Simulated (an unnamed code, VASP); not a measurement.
## One calculation of Ag, two programs

File INCAR:

```
SYSTEM = Ag
PREC = Accurate
ENCUT = 520
EDIFF = 1E-6
ISMEAR = -1
SIGMA = 0.1
LREAL = .FALSE.
LASPH = .TRUE.
NELM = 60
ALGO = Normal
ISIF = 2
LWAVE = .FALSE.
LCHARG = .FALSE.
NBANDS = 12
```

The input KPOINTS:

```
regular mesh
0
G
  13 13 13
  0 0 0
```

Contents of POSCAR:

```
Ag
1.0
    2.7158687121      0.0000000000      0.0000000000
    0.0000000000      2.7158687121      0.0000000000
    0.0000000000      0.0000000000      2.7158687121
Ag
1
Direct
    0.0000000000      0.0000000000      0.0000000000
```

Input for the unnamed code:

```yaml
crystal:
  lattice:
    - [2.7158687121, 0.0, 0.0]
    - [0.0, 2.7158687121, 0.0]
    - [0.0, 0.0, 2.7158687121]
  atoms:
    - { symbol: Ag, position: [0.0, 0.0, 0.0] }
hamiltonian:
  xc: lda
  pseudopotentials:
    kind: paw
    paw:
      Ag: "pseudopotentials/Ag.paw"
basis:
  ecutwfc: 420
  fft_grid_basis: typed
kpoints:
  mp_grid: { grid: [13, 13, 13], shift: [0, 0, 0] }
magnetization:
  spin_polarized: false
scf:
  occupations: { method: fermi_dirac, width: 0.1 }
  lower_state_search: "off"
output:
  stress: true
```

Alike in both runs: task single point; functional LDA; k mesh 13 × 13 × 13; occupations fermi-dirac, width 0.1 eV; no spin polarisation.

|  | VASP | unnamed code |
| --- | --- | --- |
| version | VASP 6.6.1 | unnamed code |
| potentials or method | VASP PAW LDA potentials, release 64 (Ag), cutoff 520 eV | plane waves (420 eV) with PAW, scalar-relativistic |
| valence electrons in the cell | 11 | 19 |

|  | VASP | unnamed code | unnamed code less VASP |
| --- | --- | --- | --- |
| pressure (GPa) | -6.4 | -6.5 | -0.11 |

LDA's correlation is that of Perdew and Zunger in VASP and of Perdew and Wang (1992) in the unnamed code. VASP's potentials hold 11 valence electrons a cell and the unnamed code's 19, so a difference there can come from the potentials and not from the codes.
